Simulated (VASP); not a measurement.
The system is Al16AsN15 (a cell with a defect).

```
CELL_PARAMETERS angstrom
6.22600 0.00000 0.00000
-3.11300 5.39187 0.00000
0.00000 0.00000 9.96200
ATOMIC_POSITIONS crystal
Al 0.16667 0.33333 0.00000
Al 0.16667 0.33333 0.50000
Al 0.16667 0.83333 0.00000
Al 0.16667 0.83333 0.50000
Al 0.66667 0.33333 0.00000
Al 0.66667 0.33333 0.50000
Al 0.66667 0.83333 0.00000
Al 0.66667 0.83333 0.50000
Al 0.33333 0.16667 0.25000
Al 0.33333 0.16667 0.75000
Al 0.33333 0.66667 0.25000
Al 0.33333 0.66667 0.75000
Al 0.83333 0.16667 0.25000
Al 0.83333 0.16667 0.75000
Al 0.83333 0.66667 0.25000
Al 0.83333 0.66667 0.75000
As 0.16667 0.33333 0.19000
N 0.16667 0.33333 0.69000
N 0.16667 0.83333 0.19000
N 0.16667 0.83333 0.69000
N 0.66667 0.33333 0.19000
N 0.66667 0.33333 0.69000
N 0.66667 0.83333 0.19000
N 0.66667 0.83333 0.69000
N 0.33333 0.16667 0.44000
N 0.33333 0.16667 0.94000
N 0.33333 0.66667 0.44000
N 0.33333 0.66667 0.94000
N 0.83333 0.16667 0.44000
N 0.83333 0.16667 0.94000
N 0.83333 0.66667 0.44000
N 0.83333 0.66667 0.94000
```

Base run:

| Quantity | Value |
| --- | --- |
| Program | VASP 6.6.1 |
| Functional | PBE |
| Dispersion | D4 |
| Potentials or basis | VASP PAW PBE potentials, release 64 (Al, As, N) |
| Cutoff | 520 eV |
| k mesh | 4 × 4 × 2 |
| Occupations | fermi-dirac, width 0.01 eV |
| Spin | no spin polarisation |

Its results: band gap on the k mesh 4.26 eV; pressure 15.3 GPa; largest force 12.336 eV/Å.

**Question.** The run is repeated on the same cell with these changes: dispersion from D4 to none. What comes out?

**Answer.** Band gap on the k mesh 4.26 eV; pressure 20.2 GPa; largest force 12.313 eV/Å.

Dispersion adds attraction, which lowers the pressure at fixed volume and, as a term added to the energy, leaves the levels alone.

A k mesh can miss the band edges.

Time and hardware: of two timed runs behind this (inputs of 32 atoms), the shorter took 6.1 min of wall time and the longer 7 min, on one MPI rank of virtual AMD Turin. Launch command: `mpirun -np 1 vasp_std > vasp.out`. The hosts were shared with other jobs.
